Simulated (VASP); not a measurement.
Runs of VASP 6.6.1 on TlBr. Symmetry: Pm-3m, No. 221, cubic system. Conventional cell: a = 3.946 Å, b = 3.946 Å, c = 3.946 Å, α = 90.00°, β = 90.00°, γ = 90.00°. Tl (site symmetry m-3m) has 8 Br at 3.42 Å and 6 Tl at 3.95 Å within 4.5 Å. Br (site symmetry m-3m) has 8 Tl at 3.42 Å and 6 Br at 3.95 Å within 4.5 Å. 

| level | k mesh | cutoff (eV) | grid for exact exchange (PRECFOCK) | share of exact exchange | screening parameter | gap on the mesh (eV) | pressure (GPa) |
| --- | --- | --- | --- | --- | --- | --- | --- |
| HSE06 | 4 × 4 × 4 | 400 | Normal | 0.25 | 0.2079 1/Å | 2.47 | 1.6 |
| PBE | 4 × 4 × 4 | 500 | - | - | - | 1.78 | 2.0 |
| PBEsol | 2 × 2 × 2 | 500 | - | - | - | (a) | 3.3 |
| PBE | 6 × 6 × 6 | 500 | - | - | - | 1.79 | 1.9 |
| r2SCAN | 4 × 4 × 4 | 550 | - | - | - | 2.23 | 1.1 |
| r2SCAN | 2 × 2 × 2 | 550 | - | - | - | (c) | (b) |

Alike in all rows: no spin polarisation; cell a = 3.946 Å, 2 atoms; smearing gaussian 0.01 eV.

**Question.** Fill in the values left out.

**Answer.** (a) 1.51; (b) 4.4; (c) 2.11.

Caveats: some runs use coarse meshes; spin-orbit coupling is left out, which moves the levels of the heavy elements; the PAW data sets were made with another functional, which shifts forces and pressure a little (at least some runs).

A k mesh can miss the band edges, and the runs leave out spin-orbit coupling on Br, Tl.

Wall-clock times with 2 atoms in the input: PBEsol single point, 11 s; PBE single point (2 runs), 18 to 34 s each; r2SCAN single point (2 runs), 66 to 82 s each; HSE06 single point, 15 min. They ran on one MPI rank of Intel Xeon 8259CL. Launch command: `mpirun -np 1 vasp_std > vasp.out`. The times give a sense of scale, and aren't a controlled comparison. The hosts were shared with other jobs, which can slow a run.
